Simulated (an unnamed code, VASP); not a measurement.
**One calculation of Te, two programs**

```
Te
1.0
     5.85004    0.00000    0.00000
     0.00000    5.85004    0.00000
     0.00000    0.00000    4.79120
Te
4
Direct
  0.00000 0.00000 0.00000
  0.50000 0.50000 0.00000
  0.00000 0.50000 0.83004
  0.50000 0.00000 0.16996
```

Alike in both runs: functional PBE; k mesh 8 × 8 × 12; occupations gaussian, width 0.1 eV; no spin polarisation.

The unnamed code relaxed the structure, and its values are those at the end. VASP's run is a single point on that final structure, the one shown.

```csv
,VASP,unnamed code
version,VASP 6.6.1,unnamed code
potentials or method,"VASP PAW PBE potentials, release 64 (Te)","scalar-relativistic, plane waves, PAW"
plane-wave cutoff (eV),520,420
valence electrons in the cell,24,64
```

|  | VASP | unnamed code | unnamed code less VASP |
| --- | --- | --- | --- |
| gap on the k mesh at the Fermi level (eV) | none | none | - |
| pressure (GPa) | 0.0 | 0.0 | +0.03 |

A gap of «none» marks a metal or a gap that the smearing closes. VASP's potentials hold 24 valence electrons a cell and the unnamed code's 64, so a difference there can come from the potentials and not from the codes.

Spin-orbit coupling is off throughout.

How long it took:

- unnamed code: 9.7 min of wall time on 1 thread of an Arm Neoverse V2, started by `dft run input.yaml --threads 1 --pin off --max-ram 2048MiB --backend cpu --events-out ev --progress --plain --runs-dir out`.

Each run was timed once on a shared host, so it is rough. The unnamed code's time covers its whole relaxation, of 17 steps. The unnamed code was a development build.
